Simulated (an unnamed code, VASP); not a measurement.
**SrScH6: VASP beside the unnamed code**

```
CELL_PARAMETERS angstrom
4.15614 0.00000 0.00000
0.00000 4.15614 0.00000
0.00000 0.00000 4.15614
ATOMIC_POSITIONS crystal
Sr 0.00000 0.00000 0.00000
Sc 0.50000 0.50000 0.50000
H 0.00000 0.50000 0.70571
H 0.50000 0.29429 0.00000
H 0.70571 0.00000 0.50000
H 0.00000 0.50000 0.29429
H 0.50000 0.70571 0.00000
H 0.29429 0.00000 0.50000
```

Change from the starting cell: species swapped into the AlSiMo6 type (Pm-3, No. 200).

Alike in both runs: task relaxation of cell and atoms; functional PBE; k mesh 10 × 10 × 10; occupations gaussian, width 0.1 eV; no spin polarisation.

```csv
,VASP,unnamed code
version,VASP 6.6.1,unnamed code
potentials or method,"VASP PAW PBE potentials, release 64 (Sr_sv, Sc_sv, H)","scalar-relativistic, plane waves, PAW"
plane-wave cutoff (eV),600,420
valence electrons in the cell,27,27
```

|  | VASP | unnamed code | unnamed code less VASP |
| --- | --- | --- | --- |
| gap on the k mesh at the Fermi level, each at its own relaxed structure (eV) | none | none | - |
| relaxed volume (Å³/atom) | 8.97 | 8.95 | -0.028 |
| relaxed length of the cell vector where the two differ most in proportion (Å) | 4.156 | 4.152 | -0.0044 |

A gap of «none» marks a metal or a gap that the smearing closes.

Noted on VASP's run: the relaxation stopped at its first step, so nothing moved.

Time and hardware:

- unnamed code: 30 s of wall time on 1 thread of an Arm Neoverse V1, started by `dft run input.yaml --threads 1 --pin off --max-ram 2048MiB --backend cpu --events-out ev --progress --plain --runs-dir out`.

Each run was timed once on a host shared with other jobs, which can slow it. The unnamed code's time covers its whole relaxation, of 4 steps. The unnamed code was a development build. These times show the scale of the cost.
